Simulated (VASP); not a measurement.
# HfN (I4mm) in VASP: single point with PBE

Aim: the single point of HfN with PBE.

Everything below comes from runs of VASP 6.6.1. Logs are shortened: lines on timing, memory, paths and dates and some standing lists are left out, and cuts for length are marked.

**1. The cell of the first run**

The structure is tetragonal, space group I4mm (No. 107). The conventional cell has a = 3.214 Å, b = 3.214 Å, c = 4.545 Å, α = 90.00°, β = 90.00°, γ = 90.00°. Hf (site symmetry 4mm) has 6 N at 2.07 to 2.47 Å within 2.7 Å. Within 2.7 Å of N (site symmetry 4mm) lie 6 Hf at 2.07 to 2.47 Å.

**2. Single point, PBE, non-collinear spin, zero start, spin-orbit coupling (atom 1 (Hf) moved 0.2 Å along y)**

INCAR reads:

```
PREC = Accurate
ENCUT = 520
EDIFF = 1E-6
ISMEAR = 0
SIGMA = 0.05
LREAL = False
LASPH = True
NELM = 150
ALGO = Normal
ISIF = 2
LWAVE = False
LCHARG = True
MAGMOM = 0 0 0 0 0 0
LORBIT = 11
LSORBIT = True
GGA_COMPAT = False
LORBMOM = True
LMAXMIX = 4
GGA = PE
LVHAR = True
NBANDS = 27
```

KPOINTS reads:

```
Automatic mesh
0
Gamma
  12 12 12
```

POSCAR reads:

```
HfN
1.0
    0.0000000000      2.2726372262      2.2726372262
    2.2726372262      0.0000000000      2.2726372262
    2.2726372262      2.2726372262      0.0000000000
Hf N
1 1
Direct
    0.5440017434      0.4559982566      0.5440017434
    0.0000000000      0.0000000000      0.0000000000
```

Potentials or basis: VASP PAW PBE potentials, release 64 (Hf_pv, N).

Launch:

```console
$ cat potpaw_PBE.64/Hf_pv/POTCAR potpaw_PBE.64/N/POTCAR > POTCAR
$ mpirun -np 1 vasp_ncl > vasp.out
```

OUTCAR:

```text
PREC = Accurate
   ENCUT = 520
   EDIFF = 1E-6
   ISMEAR = 0
   LREAL = False
   LASPH = True
   NELM = 150
   ISIF = 2
   LORBIT = 11
   LSORBIT = True
   GGA = PE

 ion  position               nearest neighbor table
   1  0.544  0.456  0.544-   2 2.07   2 2.28   2 2.28   2 2.28   2 2.28   2 2.47
   2  0.000  0.000  0.000-   1 2.07   1 2.28   1 2.28   1 2.28   1 2.28   1 2.47

  LATTYP: Found a face centered cubic cell.
 ALAT       =     4.5452744524

  Lattice vectors:

 A1 = (   0.0000000000,   2.2726372262,   2.2726372262)
 A2 = (   2.2726372262,   0.0000000000,   2.2726372262)
 A3 = (   2.2726372262,   2.2726372262,   0.0000000000)

Analysis of symmetry for initial positions (statically):
=====================================================================
 Subroutine PRICEL returns:
 Original cell was already a primitive cell.

 Routine SETGRP: Setting up the symmetry group for a
 face centered cubic supercell.

 Subroutine GETGRP returns: Found  8 space group operations
 (whereof  8 operations were pure point group operations)
 out of a pool of 48 trial point group operations.

The static configuration has the point symmetry C_4v.

Analysis of symmetry for dynamics (positions and initial velocities):
=====================================================================
 Subroutine PRICEL returns:
 Original cell was already a primitive cell.

 Routine SETGRP: Setting up the symmetry group for a
 face centered cubic supercell.

 Subroutine GETGRP returns: Found  8 space group operations
 (whereof  8 operations were pure point group operations)
 out of a pool of 48 trial point group operations.

The dynamic configuration has the point symmetry C_4v.

Analysis of structural, dynamic, and magnetic symmetry:
=====================================================================
 Subroutine PRICEL returns:
 Original cell was already a primitive cell.

 Routine SETGRP: Setting up the symmetry group for a
 face centered cubic supercell.

 Subroutine GETGRP returns: Found  8 space group operations
 (whereof  8 operations were pure point group operations)
 out of a pool of 48 trial point group operations.

The overall configuration has the point symmetry C_4v.

 Subroutine INISYM returns: Found  8 space group operations
 (whereof  8 operations are pure point group operations),
 and found     1 'primitive' translations

----------------------------------------------------------------------------------------

                                     Primitive cell

  volume of cell :      23.4758

  direct lattice vectors                    reciprocal lattice vectors
     0.000000000  2.272637226  2.272637226    -0.220008717  0.220008717  0.220008717
     2.272637226  0.000000000  2.272637226     0.220008717 -0.220008717  0.220008717
     2.272637226  2.272637226  0.000000000     0.220008717  0.220008717 -0.220008717

  length of vectors
     3.213994388  3.213994388  3.213994388     0.381066276  0.381066276  0.381066276

  position of ions in fractional coordinates (direct lattice)
     0.544001743  0.455998257  0.544001743
     0.000000000  0.000000000  0.000000000

  ion indices of the primitive-cell ions
   primitive index   ion index
                 1           1
                 2           2

----------------------------------------------------------------------------------------

 KPOINTS: Automatic mesh

Automatic generation of k-mesh.
 Grid dimensions read from file:
 generate k-points for:   12   12   12

 Generating k-lattice:

  Cartesian coordinates                     Fractional coordinates (reciprocal lattice)
    -0.018334060  0.018334060  0.018334060     0.083333333  0.000000000  0.000000000
     0.018334060 -0.018334060  0.018334060     0.000000000  0.083333333  0.000000000
     0.018334060  0.018334060 -0.018334060     0.000000000  0.000000000  0.083333333

  Length of vectors
     0.031755523  0.031755523  0.031755523

  Shift w.r.t. Gamma in fractional coordinates (k-lattice)
     0.000000000  0.000000000  0.000000000

 Subroutine IBZKPT returns following result:
 ===========================================

 Found    294 irreducible k-points:

 Following reciprocal coordinates:
            Coordinates               Weight
  0.000000  0.000000  0.000000      1.000000
  0.083333  0.000000  0.000000      4.000000
 -0.083333  0.000000  0.000000      4.000000
  0.166667  0.000000  0.000000      4.000000
 -0.166667  0.000000  0.000000      4.000000
  0.250000  0.000000  0.000000      4.000000
[... 16 lines left out ...]
 -0.083333  0.000000 -0.250000      4.000000
  0.333333  0.083333  0.000000      8.000000
 [... further k-points ...]
   k-points           NKPTS =    294   k-points in BZ     NKDIM =    294   number of bands    NBANDS=     27
   number of dos      NEDOS =    301   number of ions     NIONS =      2
[... 26 lines left out ...]
   PSTRESS=    0.0 pullay stress
   NELECT =      15.0000    total number of electrons
   NUPDOWN=      -1.0000    fix difference up-down
   EMIN   =  10.00;   EMAX   =-10.00  energy-range for DOS
   EFERMI =   0.00;   METHOD = LEGACY
   ISMEAR =     0;   SIGMA  =   0.05  broadening in eV -4-tet -1-fermi 0-gaus
   EFERMI_NEDOS =   21; number of points for ismear=-14 and -15
   IALGO  =     38    algorithm
   IMIX   =      4    mixing-type and parameters
     AMIX     =   0.40;   BMIX     =  1.00
     AMIX_MAG =   1.60;   BMIX_MAG =  1.00
  volume/ion in A,a.u.               =      11.74        79.21
  Fermi-wavevector in a.u.,A,eV,Ry     =   1.410041  2.664592 27.051323  1.988216
  Thomas-Fermi vector in A             =   2.532036
   LORBIT       =     11    0 simple, 1 ext, 2 COOP (PROOUT), +10 PAW based schemes
   GGA     = PE    functional components
   LHFCALC =     F    Hartree Fock is set to
   AEXX    =    0.0000 exact exchange contribution
   IVDW    =     0    specifies the selected vdW correction
   LEPSILON=     F    determine dielectric tensor
   LRPA    =     F    only Hartree local field effects (RPA)
 Gauss-broadening in eV      SIGMA  =   0.05
  energy-cutoff  :      520.00
  volume of cell :       23.48
 maximum number of plane-waves:      1296
   NGX = 11   NGY = 11   NGZ = 11

 number of electron      15.0000000 magnetization       0.0000000      0.0000000      0.0000000

 number of electron      15.0000000 magnetization       0.0000000      0.0000000     -0.0000000

 number of electron      15.0000000 magnetization       0.0000000     -0.0000000     -0.0000000

 Free energy of the ion-electron system (eV)
  ---------------------------------------------------
  ext. energy  EPLUGINS =         0.00000000
  ---------------------------------------------------
  free energy    TOTEN  =       -22.18895641 eV

  energy without entropy =      -22.18828576  energy(sigma->0) =      -22.18862109

 E-fermi :   8.1422     XC(G=0): -12.6228

 val. band max:        8.1420540266   @ k =   0.5000  -0.3333  -0.1667
 cond. band min:       8.1521538029   @ k =   0.1667  -0.4167   0.3333
 fundamental gap:      0.0100997762
 Fermi energy:         8.1422322249

 k-point     1 :       0.0000    0.0000    0.0000
  band No.  band energies     occupation
      1     -27.7944      1.00000
      2     -27.7944      1.00000
      3     -20.7620      1.00000
      4     -20.7620      1.00000
      5     -20.7163      1.00000
      6     -20.7163      1.00000
[... 709 lines left out ...]
     26      15.6441      0.00000
     27      20.3515      0.00000

 [... further k-points ...]

------------------------ aborting loop because EDIFF is reached ----------------------------------------

  FORCE on cell =-STRESS in cart. coord.  units (eV):
  Direction    XX          YY          ZZ          XY          YZ          ZX
  --------------------------------------------------------------------------------------
  -------------------------------------------------------------------------------------
  Total       -0.2311561      1.9983192     -0.2311561     -0.0000000      0.0000000      0.0000000
  in kB      -15.7759560    136.3813872    -15.7759560     -0.0000000      0.0000000      0.0000000
  external PRESSURE =      34.9431584 kB  Pullay stress =       0.0000000 kB

 VOLUME and BASIS-vectors are now :
 -----------------------------------------------------------------------------
  energy-cutoff  :      520.00
  volume of cell :       23.48
      direct lattice vectors                 reciprocal lattice vectors
     0.000000000  2.272637226  2.272637226    -0.220008717  0.220008717  0.220008717
     2.272637226  0.000000000  2.272637226     0.220008717 -0.220008717  0.220008717
     2.272637226  2.272637226  0.000000000     0.220008717  0.220008717 -0.220008717

 POSITION                                       TOTAL-FORCE (eV/Angst)
 -----------------------------------------------------------------------------------
      2.27264      2.47264      2.27264         0.000000     -2.348666      0.000000
      0.00000      0.00000      0.00000         0.000000      2.348666      0.000000
 -----------------------------------------------------------------------------------
    total drift:                               -0.000000      0.000023     -0.000000

  FREE ENERGIE OF THE ION-ELECTRON SYSTEM (eV)
  ---------------------------------------------------
  free  energy   TOTEN  =       -22.1889564103 eV

  energy  without entropy=      -22.1882857626  energy(sigma->0) =      -22.18862109

 orbital moment (x)

 # of ion     p       d       tot
 ----------------------------------------
  1         0.000   0.000   0.000
  2         0.000   0.000   0.000
 ----------------------------------------
            0.000   0.000   0.000

 orbital moment (y)

 # of ion     p       d       tot
 ----------------------------------------
  1         0.000  -0.000  -0.000
  2         0.000   0.000   0.000
 ----------------------------------------
            0.000  -0.000  -0.000

 orbital moment (z)

 # of ion     p       d       tot
 ----------------------------------------
  1         0.000  -0.000  -0.000
  2         0.000   0.000   0.000
 ----------------------------------------
            0.000  -0.000  -0.000

 Spin-Orbit-Coupling matrix elements

 Ion:    1  E_soc:     -1.2953806
 l=   1
     0.0000000    -0.2086225    -0.2086225
    -0.2086225     0.0000000    -0.2083709
    -0.2086225    -0.2083709     0.0000000
 l=   2
     0.0000000    -0.0018045     0.0000000    -0.0020447    -0.0053741
    -0.0018045     0.0000000    -0.0040133    -0.0020447    -0.0013608
     0.0000000    -0.0040133     0.0000000    -0.0040743     0.0000000
    -0.0020447    -0.0020447    -0.0040743     0.0000000    -0.0013581
    -0.0053741    -0.0013608     0.0000000    -0.0013581     0.0000000
 l=   3
     0.0000000     0.0000000     0.0000000     0.0000000     0.0000000     0.0000000     0.0000000
     0.0000000     0.0000000     0.0000000     0.0000000     0.0000000     0.0000000     0.0000000
     0.0000000     0.0000000     0.0000000     0.0000000     0.0000000     0.0000000     0.0000000
     0.0000000     0.0000000     0.0000000     0.0000000     0.0000000     0.0000000     0.0000000
     0.0000000     0.0000000     0.0000000     0.0000000     0.0000000     0.0000000     0.0000000
     0.0000000     0.0000000     0.0000000     0.0000000     0.0000000     0.0000000     0.0000000
     0.0000000     0.0000000     0.0000000     0.0000000     0.0000000     0.0000000     0.0000000

 Ion:    2  E_soc:     -0.0003942
 l=   1
     0.0000000    -0.0000677    -0.0000677
    -0.0000677     0.0000000    -0.0000618
    -0.0000677    -0.0000618     0.0000000
 l=   2
     0.0000000     0.0000000     0.0000000     0.0000000     0.0000000
     0.0000000     0.0000000     0.0000000     0.0000000     0.0000000
     0.0000000     0.0000000     0.0000000     0.0000000     0.0000000
     0.0000000     0.0000000     0.0000000     0.0000000     0.0000000
     0.0000000     0.0000000     0.0000000     0.0000000     0.0000000
 l=   3
     0.0000000     0.0000000     0.0000000     0.0000000     0.0000000     0.0000000     0.0000000
     0.0000000     0.0000000     0.0000000     0.0000000     0.0000000     0.0000000     0.0000000
     0.0000000     0.0000000     0.0000000     0.0000000     0.0000000     0.0000000     0.0000000
     0.0000000     0.0000000     0.0000000     0.0000000     0.0000000     0.0000000     0.0000000
     0.0000000     0.0000000     0.0000000     0.0000000     0.0000000     0.0000000     0.0000000
     0.0000000     0.0000000     0.0000000     0.0000000     0.0000000     0.0000000     0.0000000
     0.0000000     0.0000000     0.0000000     0.0000000     0.0000000     0.0000000     0.0000000

 total charge

# of ion       s       p       d       tot
------------------------------------------
    1        0.295   6.613   1.779   8.687
    2        1.237   2.506   0.000   3.744
--------------------------------------------------
tot          1.533   9.119   1.779  12.430

 magnetization (x)

# of ion       s       p       d       tot
------------------------------------------
    1        0.000  -0.000   0.000  -0.000
    2       -0.000   0.000   0.000  -0.000
--------------------------------------------------
tot         -0.000  -0.000   0.000  -0.000

 magnetization (y)

# of ion       s       p       d       tot
------------------------------------------
    1        0.000   0.000   0.000   0.000
    2        0.000   0.000   0.000   0.000
--------------------------------------------------
tot          0.000   0.000   0.000   0.000

 magnetization (z)

# of ion       s       p       d       tot
------------------------------------------
    1        0.000   0.000   0.000   0.000
    2       -0.000  -0.000   0.000  -0.000
--------------------------------------------------
tot         -0.000  -0.000   0.000  -0.000
```

It took 4.2 min on 1 thread of Intel Xeon 8481C, shared host; peak memory 0.4 GiB.

What came out:

| Quantity | Value |
| --- | --- |
| Free energy | -22.1890 eV |
| Pressure | 3.5 GPa |
| Largest force | 2.349 eV/Å |
| Net moment | 0.00 μB per cell |
| Valence electrons inside the program's atomic spheres | Hf 8.69; N 3.74 |

Forces on the atoms (eV/Å):
```
Hf   0.000 -2.349  0.000
N    0.000  2.349  0.000
```

Moments on the atoms (μB; x, y, z):
```
Hf  0.00 0.00 0.00
N   0.00 0.00 0.00
```

Caveat: the cell differs from its parent crystal (atom 1 (Hf) moved 0.2 Å along y); the stress differs along the axes, from -2 to 14 GPa; forces of over 1 eV/Å act on the atoms, so gaps and moduli don't describe the material at rest.
